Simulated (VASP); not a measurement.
# Si8CO15 (a cell with a defect) in VASP: settings compared

The runs below take Si8CO15 (a cell with a defect) through single point, with LDA, PBE.

All numbers are computed with VASP 6.6.1; they aren't measurements. Logs are shortened: lines on timing, memory, paths and dates and some standing lists are left out, and cuts for length are marked.

## Step 1: The cell of the first run

The cell holds a defect, 24 atoms: a = 8.726 Å, b = 8.726 Å, c = 7.186 Å, α = 65.69°, β = 65.69°, γ = 48.63°.

## Step 2: Single point, LDA

Contents of INCAR:

```
ALGO = Normal
EDIFF = 1E-6
ENCUT = 520
GGA = CA
GGA_COMPAT = False
ISIF = 2
ISMEAR = -1
LASPH = True
LCHARG = False
LREAL = False
LWAVE = False
NBANDS = 81
NELECT = 128.0
NELM = 120
PREC = Accurate
SIGMA = 0.01
```

Contents of KPOINTS:

```
Automatic mesh
0
Gamma
  1 1 1
  0.25 0.25 0.25
```

Contents of POSCAR:

```
Si8CO15
1.0
    0.0000000000      5.0813926894      7.0944098913
    5.0813926894      0.0000000000      7.0944098913
    5.0813926894      5.0813926894      0.0000000000
Si O C
8 15 1
Direct
    0.2375208183      0.2537741112      0.4637793291
    0.7375761746      0.7581419273      0.9518041458
    0.0792125360      0.6685795630      0.1238856073
    0.5863474596      0.1690102187      0.6174853425
    0.4272173574      0.8234498500      0.3840160561
    0.9062819563      0.3294063584      0.8848457181
    0.0048954226      0.0042304037      0.2881532636
    0.5177851566      0.4916903642      0.7825695497
    0.0719120149      0.2433606502      0.6738510259
    0.5327623571      0.8051629145      0.1279569708
    0.5088022268      0.3023153592      0.7790444516
    0.9939361423      0.8445124523      0.2407896974
    0.3935234693      0.2667858718      0.5173856928
    0.8960281485      0.7634795997      1.0109548342
    0.1920197290      0.8807925568      0.4041110135
    0.6983984433      0.3445693371      0.9371906672
    0.0364517615      0.1512101923      0.0703179076
    0.3587222834      0.0645988249      0.3536737718
    0.8719869407      0.5358254390      0.8873047739
    0.2935909016      0.6105796200      0.9613183904
    0.7790389772      0.1543057144      0.4296920969
    0.1074859135      0.4680988557      0.3026774273
    0.6696558662      0.9307601977      0.7383080086
    0.5809559805      0.6275803801      0.5581852311
```

Potentials or basis: VASP PAW LDA potentials, release 64 (Si, O, C).

Launch:

```console
cat potpaw_LDA.64/Si/POTCAR potpaw_LDA.64/O/POTCAR potpaw_LDA.64/C/POTCAR > POTCAR
mpirun -np 1 vasp_std > vasp.out
```

OUTCAR:

```text
EDIFF = 1E-6
   ENCUT = 520
   GGA = CA
   ISIF = 2
   ISMEAR = -1
   LASPH = True
   LREAL = False
   NELECT = 128.0
   NELM = 120
   PREC = Accurate

 ion  position               nearest neighbor table
   1  0.238  0.254  0.464-  18 1.60  22 1.62   9 1.62  13 1.64   3 3.14   6 3.14
   2  0.738  0.758  0.952-  10 1.60  19 1.62  23 1.62  14 1.64   4 3.10   5 3.13
   3  0.079  0.669  0.124-  20 1.60  22 1.62  12 1.63  14 1.63   1 3.14
   4  0.586  0.169  0.617-  11 1.61  23 1.62  21 1.63  13 1.63   2 3.10   8 3.10   7 3.12
   5  0.427  0.823  0.384-  24 1.70  18 1.70  10 1.71  15 1.72   8 3.04   2 3.13
   6  0.906  0.329  0.885-  16 1.62  19 1.63   9 1.63  17 1.64   8 2.98   7 3.04   1 3.14
   7  0.005  0.004  0.288-  15 1.61  17 1.62  12 1.63  21 1.63   6 3.04   4 3.12
   8  0.518  0.492  0.783-  24 1.69  20 1.70  11 1.72  16 1.72   6 2.98   5 3.04   4 3.10
   9  0.072  0.243  0.674-   1 1.62   6 1.63
  10  0.533  0.805  0.128-   2 1.60   5 1.71
  11  0.509  0.302  0.779-   4 1.61   8 1.72
  12  0.994  0.845  0.241-   3 1.63   7 1.63
  13  0.394  0.267  0.517-   4 1.63   1 1.64
  14  0.896  0.763  0.011-   3 1.63   2 1.64
[... 8 lines left out ...]
  23  0.670  0.931  0.738-   2 1.62   4 1.62
  24  0.581  0.628  0.558-   8 1.69   5 1.70

  LATTYP: Found a body centered tetragonal cell.
 ALAT       =     7.1861744571
 C/A-ratio  =     1.9744608021

  Lattice vectors:

 A1 = (  -5.0813926894,   0.0000000000,   7.0944098913)
 A2 = (   5.0813926894,   0.0000000000,   7.0944098913)
 A3 = (   0.0000000000,   5.0813926894,  -7.0944098913)

Analysis of symmetry for initial positions (statically):
=====================================================================
 Subroutine PRICEL returns:
 Original cell was already a primitive cell.

 Routine SETGRP: Setting up the symmetry group for a
 body centered tetragonal supercell.

 Subroutine GETGRP returns: Found  1 space group operations
 (whereof  1 operations were pure point group operations)
 out of a pool of 16 trial point group operations.

The static configuration has the point symmetry C_1 .

Analysis of symmetry for dynamics (positions and initial velocities):
=====================================================================
 Subroutine PRICEL returns:
 Original cell was already a primitive cell.

 Routine SETGRP: Setting up the symmetry group for a
 body centered tetragonal supercell.

 Subroutine GETGRP returns: Found  1 space group operations
 (whereof  1 operations were pure point group operations)
 out of a pool of 16 trial point group operations.

The dynamic configuration has the point symmetry C_1 .

 Subroutine INISYM returns: Found  1 space group operations
 (whereof  1 operations are pure point group operations),
 and found     1 'primitive' translations

----------------------------------------------------------------------------------------

                                     Primitive cell

  volume of cell :     366.3632

  direct lattice vectors                    reciprocal lattice vectors
     0.000000000  5.081392689  7.094409891    -0.098398221  0.098398221  0.070478025
     5.081392689  0.000000000  7.094409891     0.098398221 -0.098398221  0.070478025
     5.081392689  5.081392689  0.000000000     0.098398221  0.098398221 -0.070478025

  length of vectors
     8.726465686  8.726465686  7.186174457     0.155985806  0.155985806  0.155985806

  position of ions in fractional coordinates (direct lattice)
     0.237520818  0.253774111  0.463779329
     0.737576175  0.758141927  0.951804146
     0.079212536  0.668579563  0.123885607
     0.586347460  0.169010219  0.617485342
     0.427217357  0.823449850  0.384016056
     0.906281956  0.329406358  0.884845718
[... 16 lines left out ...]
     0.669655866  0.930760198  0.738308009
     0.580955981  0.627580380  0.558185231

  ion indices of the primitive-cell ions
   primitive index   ion index
                 1           1
                 2           2
                 3           3
                 4           4
                 5           5
                 6           6
[... 16 lines left out ...]
                23          23
                24          24

----------------------------------------------------------------------------------------

 KPOINTS: Automatic mesh

Automatic generation of k-mesh.
 Grid dimensions read from file:
 generate k-points for:    1    1    1

 Generating k-lattice:

  Cartesian coordinates                     Fractional coordinates (reciprocal lattice)
    -0.098398221  0.098398221  0.070478025     1.000000000  0.000000000  0.000000000
     0.098398221 -0.098398221  0.070478025     0.000000000  1.000000000  0.000000000
     0.098398221  0.098398221 -0.070478025    -0.000000000 -0.000000000  1.000000000

  Length of vectors
     0.155985806  0.155985806  0.155985806

  Shift w.r.t. Gamma in fractional coordinates (k-lattice)
     0.250000000  0.250000000  0.250000000

 Subroutine IBZKPT returns following result:
 ===========================================

 Found      4 irreducible k-points:

 Following reciprocal coordinates:
            Coordinates               Weight
  0.250000  0.250000  0.250000      2.000000
  0.250000  0.000000  0.000000      2.000000
  0.000000  0.000000 -0.250000      2.000000
  0.000000  0.250000  0.000000      2.000000
   k-points           NKPTS =      4   k-points in BZ     NKDIM =      4   number of bands    NBANDS=     81
   number of dos      NEDOS =    301   number of ions     NIONS =     24
   total plane-waves  NPLWV = 264600
   dimension x,y,z NGX =    70 NGY =   70 NGZ =   54
   dimension x,y,z NGXF=   140 NGYF=  140 NGZF=  108
   ions per type =               8  15   1
   NGX,Y,Z   is equivalent  to a cutoff of  13.34, 13.34, 12.49 a.u.
   NGXF,Y,Z  is equivalent  to a cutoff of  26.67, 26.67, 24.98 a.u.
 SYSTEM =  unknown system
   PREC   = accura    normal or accurate (medium, high low for compatibility)
   ISTART =      0    job   : 0-new  1-cont  2-samecut
   ICHARG =      2    charge: 1-file 2-atom 10-const
   ISPIN  =      1    spin polarized calculation?
   LNONCOLLINEAR =      F non collinear calculations
   LSORBIT =      F    spin-orbit coupling
   LASPH  =      T    aspherical Exc in radial PAW
   ENCUT  =  520.0 eV  38.22 Ry    6.18 a.u.  16.23 16.23 13.36*2*pi/ulx,y,z
   NELM   =    120;   NELMIN=  2; NELMDL= -5     # of ELM steps
   EDIFF  = 0.1E-05   stopping-criterion for ELM
   LREAL  =      F    real-space projection
   EDIFFG = 0.1E-04   stopping-criterion for IOM
   NSW    =      0    number of steps for IOM
   IBRION =     -1    ionic relax: 0-MD 1-quasi-New 2-CG
   NFREE  =      0    steps in history (QN), initial steepest desc. (CG)
   ISIF   =      2    stress and relaxation
   ISYM   =      2    0-nonsym 1-usesym 2-fastsym
   POTIM  = 0.5000    time-step for ionic-motion
   TEBEG  =    0.0;   TEEND  =   0.0 temperature during run
   PSTRESS=    0.0 pullay stress
   NELECT =     128.0000    total number of electrons
   NUPDOWN=      -1.0000    fix difference up-down
   EMIN   =  10.00;   EMAX   =-10.00  energy-range for DOS
   EFERMI =   0.00;   METHOD = LEGACY
   ISMEAR =    -1;   SIGMA  =   0.01  broadening in eV -4-tet -1-fermi 0-gaus
   EFERMI_NEDOS =   21; number of points for ismear=-14 and -15
   IALGO  =     38    algorithm
   IMIX   =      4    mixing-type and parameters
     AMIX     =   0.40;   BMIX     =  1.00
     AMIX_MAG =   1.60;   BMIX_MAG =  1.00
  volume/ion in A,a.u.               =      15.27       103.01
  Fermi-wavevector in a.u.,A,eV,Ry     =   1.153031  2.178912 18.088672  1.329480
  Thomas-Fermi vector in A             =   2.289678
   LORBIT       =      0    0 simple, 1 ext, 2 COOP (PROOUT), +10 PAW based schemes
   GGA     = CA    functional components
   LHFCALC =     F    Hartree Fock is set to
   AEXX    =    0.0000 exact exchange contribution
   IVDW    =     0    specifies the selected vdW correction
   LEPSILON=     F    determine dielectric tensor
   LRPA    =     F    only Hartree local field effects (RPA)
 non-spin polarized calculation
  energy-cutoff  :      520.00
  volume of cell :      366.36
 maximum number of plane-waves:      9873
 NGX is ok and might be reduce to    70

 number of electron     127.9999998 magnetization

 Free energy of the ion-electron system (eV)
  ---------------------------------------------------
  ext. energy  EPLUGINS =         0.00000000
  ---------------------------------------------------
  free energy    TOTEN  =      -197.66826213 eV

  energy without entropy =     -197.66826213  energy(sigma->0) =     -197.66826213

 E-fermi :   3.3504     XC(G=0):  -8.8759

 val. band max:        3.0465569319   @ k =   0.2500   0.0000   0.0000
 cond. band min:       5.1946077558   @ k =   0.0000   0.0000  -0.2500
 fundamental gap:      2.1480508239
 Fermi energy:         3.3503667732

 k-point     1 :       0.2500    0.2500    0.2500
  band No.  band energies     occupation
      1     -19.6175      2.00000
      2     -19.1328      2.00000
      3     -18.8992      2.00000
      4     -18.8772      2.00000
      5     -18.5681      2.00000
      6     -18.1077      2.00000
[... 68 lines left out ...]
     75       8.6043      0.00000
     76       8.7406      0.00000

 k-point     2 :       0.2500    0.0000    0.0000
  band No.  band energies     occupation
      1     -19.6183      2.00000
      2     -19.1337      2.00000
      3     -18.8941      2.00000
      4     -18.8776      2.00000
      5     -18.5698      2.00000
      6     -18.1070      2.00000
[... 68 lines left out ...]
     75       8.5875      0.00000
     76       8.7059      0.00000

 k-point     3 :       0.0000    0.0000   -0.2500
  band No.  band energies     occupation
      1     -19.6059      2.00000
      2     -19.1336      2.00000
      3     -19.0626      2.00000
      4     -18.6611      2.00000
      5     -18.5675      2.00000
      6     -18.1975      2.00000
[... 68 lines left out ...]
     75       8.6135      0.00000
     76       8.7025      0.00000

 k-point     4 :       0.0000    0.2500    0.0000
  band No.  band energies     occupation
      1     -19.6063      2.00000
      2     -19.1319      2.00000
      3     -19.0672      2.00000
      4     -18.6500      2.00000
      5     -18.5729      2.00000
      6     -18.1972      2.00000
[... 68 lines left out ...]
     75       8.5832      0.00000
     76       8.7631      0.00000
 [bands above 76 left out]

------------------------ aborting loop because EDIFF is reached ----------------------------------------

  FORCE on cell =-STRESS in cart. coord.  units (eV):
  Direction    XX          YY          ZZ          XY          YZ          ZX
  --------------------------------------------------------------------------------------
  -------------------------------------------------------------------------------------
  Total        1.8518557      4.2662977      3.1404126     -0.1178532     -4.8696628      0.8959817
  in kB        8.0985251     18.6573497     13.7336352     -0.5153949    -21.2959826      3.9183024
  external PRESSURE =      13.4965033 kB  Pullay stress =       0.0000000 kB

 VOLUME and BASIS-vectors are now :
 -----------------------------------------------------------------------------
  energy-cutoff  :      520.00
  volume of cell :      366.36
      direct lattice vectors                 reciprocal lattice vectors
     0.000000000  5.081392689  7.094409891    -0.098398221  0.098398221  0.070478025
     5.081392689  0.000000000  7.094409891     0.098398221 -0.098398221  0.070478025
     5.081392689  5.081392689  0.000000000     0.098398221  0.098398221 -0.070478025

 POSITION                                       TOTAL-FORCE (eV/Angst)
 -----------------------------------------------------------------------------------
      3.64617      3.56358      3.48545         0.015770     -0.073011     -0.007950
      8.68891      8.58440     10.61124        -0.064046     -0.018089      0.030878
      4.02683      1.03202      5.30514         0.065983     -0.009326     -0.051792
      3.99649      6.11715      5.35882        -0.031027     -0.024995     -0.021844
      6.13561      4.12220      8.87275        -0.040557     -0.261455      0.103087
      6.17009      9.10142      8.76648        -0.035451      0.095234      0.040493
[... 16 lines left out ...]
      8.48119      7.15442     11.35401         0.281537      0.141120      0.143834
      6.02534      5.78842      8.57385         0.108134     -0.140971     -0.239255
 -----------------------------------------------------------------------------------
    total drift:                                0.000975      0.000771     -0.000456

  FREE ENERGIE OF THE ION-ELECTRON SYSTEM (eV)
  ---------------------------------------------------
  free  energy   TOTEN  =      -197.6682621316 eV

  energy  without entropy=     -197.6682621316  energy(sigma->0) =     -197.66826213
```

Run time: 3.8 min. Hardware: 1 thread of Intel Xeon (Emerald Rapids), shared host; peak memory 0.46 GiB.

What came out:

```yaml
Free_energy: -197.6683 eV
Largest_force: 0.403 eV/Å
```

Forces in eV/Å, atoms in the order of the input:
```
Si   0.016 -0.073 -0.008
Si  -0.064 -0.018  0.031
Si   0.066 -0.009 -0.052
Si  -0.031 -0.025 -0.022
Si  -0.041 -0.261  0.103
Si  -0.035  0.095  0.040
Si   0.015 -0.040  0.006
Si   0.081  0.195 -0.191
O    0.173  0.020  0.250
O    0.090  0.234  0.218
O   -0.180 -0.093  0.274
O   -0.138  0.036  0.206
O   -0.115  0.145 -0.196
O   -0.082  0.124 -0.197
O   -0.097 -0.197  0.280
O   -0.106 -0.191  0.314
O    0.102 -0.212 -0.327
O    0.164  0.084 -0.236
O    0.138 -0.078 -0.196
O   -0.130  0.002 -0.170
O   -0.176  0.131 -0.267
O   -0.038  0.135  0.232
O    0.282  0.141  0.144
C    0.108 -0.141 -0.239
```

Levels at points of the mesh, in eV from the Fermi level:
```tsv
k point	band 60	band 61	band 62	band 63	band 64	band 65	band 66	band 67	band 68	band 69
(0.25, 0.25, 0.25)	-4.15	-4.03	-3.28	-0.63	-0.32	1.89	3.91	4.16	4.31	4.63
```

Caveat: the cell carries a net charge on a neutralising background, which shifts energy and pressure; the cell is charged against a uniform background, so pressure and absolute levels hang on convention.

[end of part 1 of 2]
